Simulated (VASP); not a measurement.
Crystal: F.

```
F
1.0
    -1.36081    1.36081    1.36081
     1.36081   -1.36081    1.36081
     1.36081    1.36081   -1.36081
F
1
Cartesian
  0.0000 0.0000 0.0000
```

Base run:

- Program: VASP 6.6.1
- Functional: PBE
- Potentials or basis: VASP PAW PBE potentials, release 64 (F)
- Cutoff: 520 eV
- k mesh: 18 × 18 × 18
- Occupations: fermi-dirac, width 0.15 eV
- Spin: no spin polarisation

Its results: band gap on the k mesh zero (an odd number of electrons rules out a gap without spin polarisation); pressure 0.8 GPa.

Question: The run is repeated on the same cell with these changes: occupations from fermi-dirac, width 0.15 eV to tetrahedron. What comes out?

Answer: Band gap on the k mesh zero (an odd number of electrons rules out a gap without spin polarisation); pressure -1.0 GPa.

Caveats: an odd number of electrons without spin polarisation forces a metal; a magnetic or distorted state may lie lower; tetrahedron occupations give inexact forces and stress in metals (at least some runs).

Of two timed runs behind this (PBE single point), the shorter took 22 s of wall time and the longer 31 s, on one MPI rank of Intel Xeon 8259CL. Launch command: `mpirun -np 1 vasp_std > vasp.out`. The hosts were shared with other jobs, which can slow a run.
